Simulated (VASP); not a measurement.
A run of VASP 6.6.1 is set up as follows.

INCAR

```
SYSTEM = Ag
ALGO = Normal
DIPOL = 0.5 0.5 0.654
EDIFF = 1E-6
ENCUT = 400
GGA = CA
GGA_COMPAT = .FALSE.
IDIPOL = 3
ISIF = 2
ISMEAR = 1
LASPH = .TRUE.
LCHARG = .FALSE.
LDIPOL = .TRUE.
LREAL = .FALSE.
LWAVE = .FALSE.
NBANDS = 30
NELM = 120
NELMDL = -8
PREC = Accurate
SIGMA = 0.1
```

The input KPOINTS:

```
k-points
0
G
  15 15 1
  0 0 0
```

File POSCAR:

```
Ag
1.0
    2.9498908878      0.0000000286      0.0000000000
   -1.4749454687      2.5546804329      0.0000000000
    0.0000000000      0.0000000000     27.9626587388
Ag
4
Direct
    0.3333333333      0.6666666667      0.5351576927
    1.0000000000      0.0000000000      0.6139105545
    0.6666666667      0.3333333333      0.6939441177
    0.3333333333      0.6666666667      0.7728513697
```

Potentials or basis: VASP PAW LDA potentials, release 64 (Ag).

Command:

```console
$ cat potpaw_LDA.64/Ag/POTCAR > POTCAR
$ mpirun -np 1 vasp_std > vasp.out
```

Task: Estimate the band gap on the k mesh.

Result: Zero (bands 22 and 23 overlap by 5.97 eV).

Task: Predict the largest force.

Result: 0.038 eV/Å.

Forces on the atoms (eV/Å):
```
Ag   0.000  0.000  0.019
Ag   0.000  0.000  0.038
Ag   0.000  0.000 -0.020
Ag   0.000  0.000 -0.037
```

The LDA single point behind this (4 atoms in its input) took 3.6 min (wall time) on one MPI rank of Intel Xeon 8481C. The host was shared with other jobs.
